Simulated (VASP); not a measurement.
A run of VASP 6.6.1 is set up as follows.

The input INCAR:

```
ALGO = Normal ; EDIFF = 1E-7
ENCUT = 520 ; GGA = PE
ISIF = 2 ; ISMEAR = -1
LASPH = True ; LCHARG = False
LREAL = Auto ; LUSENCCL = False
LWAVE = False ; NBANDS = 276
NELECT = 486.0 ; NELM = 60
PREC = Accurate ; SIGMA = 0.01
```

The input KPOINTS:

```
k-points
0
Gamma
  3 3 3
```

File POSCAR:

```
ZnGa26As27
1.0
    0.0000000000      8.4805500000      8.4805500000
    8.4805500000      0.0000000000      8.4805500000
    8.4805500000      8.4805500000      0.0000000000
Zn Ga As
1 26 27
Direct
    0.0000000000      0.0000000000      0.0000000000
    0.0016820502      0.0016820502      0.3300121678
    0.0016820502      0.0016820502      0.6666237318
    0.0016820502      0.3300121678      0.0016820502
    0.0008798797      0.3330400401      0.3330400401
    0.0016820502      0.3300121678      0.6666237318
    0.0016820502      0.6666237318      0.0016820502
    0.0016820502      0.6666237318      0.3300121678
    0.0006566490      0.6664477837      0.6664477837
    0.3300121678      0.0016820502      0.0016820502
    0.3330400401      0.0008798797      0.3330400401
    0.3300121678      0.0016820502      0.6666237318
    0.3330400401      0.3330400401      0.0008798797
    0.3330400401      0.3330400401      0.3330400401
    0.3328178482      0.3328178482      0.6671821518
    0.3300121678      0.6666237318      0.0016820502
    0.3328178482      0.6671821518      0.3328178482
    0.3328178482      0.6671821518      0.6671821518
    0.6666237318      0.0016820502      0.0016820502
    0.6666237318      0.0016820502      0.3300121678
    0.6664477837      0.0006566490      0.6664477837
    0.6666237318      0.3300121678      0.0016820502
    0.6671821518      0.3328178482      0.3328178482
    0.6671821518      0.3328178482      0.6671821518
    0.6664477837      0.6664477837      0.0006566490
    0.6671821518      0.6671821518      0.3328178482
    0.6664477837      0.6664477837      0.6664477837
    0.0822287333      0.0822287333      0.0822287333
    0.0829445492      0.0829445492      0.4170554508
    0.0822287333      0.0822287333      0.7533138001
    0.0829445492      0.4170554508      0.0829445492
    0.0829445492      0.4170554508      0.4170554508
    0.0825573581      0.4161213161      0.7506606629
    0.0822287333      0.7533138001      0.0822287333
    0.0825573581      0.7506606629      0.4161213161
    0.0825573581      0.7506606629      0.7506606629
    0.4170554508      0.0829445492      0.0829445492
    0.4170554508      0.0829445492      0.4170554508
    0.4161213161      0.0825573581      0.7506606629
    0.4170554508      0.4170554508      0.0829445492
    0.4166191080      0.4166191080      0.4166191080
    0.4166191080      0.4166191080      0.7501426760
    0.4161213161      0.7506606629      0.0825573581
    0.4166191080      0.7501426760      0.4166191080
    0.4161213161      0.7506606629      0.7506606629
    0.7533138001      0.0822287333      0.0822287333
    0.7506606629      0.0825573581      0.4161213161
    0.7506606629      0.0825573581      0.7506606629
    0.7506606629      0.4161213161      0.0825573581
    0.7501426760      0.4166191080      0.4166191080
    0.7506606629      0.4161213161      0.7506606629
    0.7506606629      0.7506606629      0.0825573581
    0.7506606629      0.7506606629      0.4161213161
    0.7500000000      0.7500000000      0.7500000000
```

Potentials or basis: VASP PAW PBE potentials, release 64 (Zn, Ga_d, As).

Command:

```bash
$ cat potpaw_PBE.64/Zn/POTCAR potpaw_PBE.64/Ga_d/POTCAR potpaw_PBE.64/As/POTCAR > POTCAR
$ mpirun -np 1 vasp_std > vasp.out
```

(1) Estimate the largest force.

Answers

(1) 0.017 eV/Å.

Caveat: the cell carries a net charge on a neutralising background, which shifts energy and pressure.

Time and hardware: the PBE single point behind this (54 atoms in its input) took 2.5 min of wall time on one NVIDIA H100 GPU, with one MPI rank of Intel Xeon 8481C. The host was shared, so the time is rough.
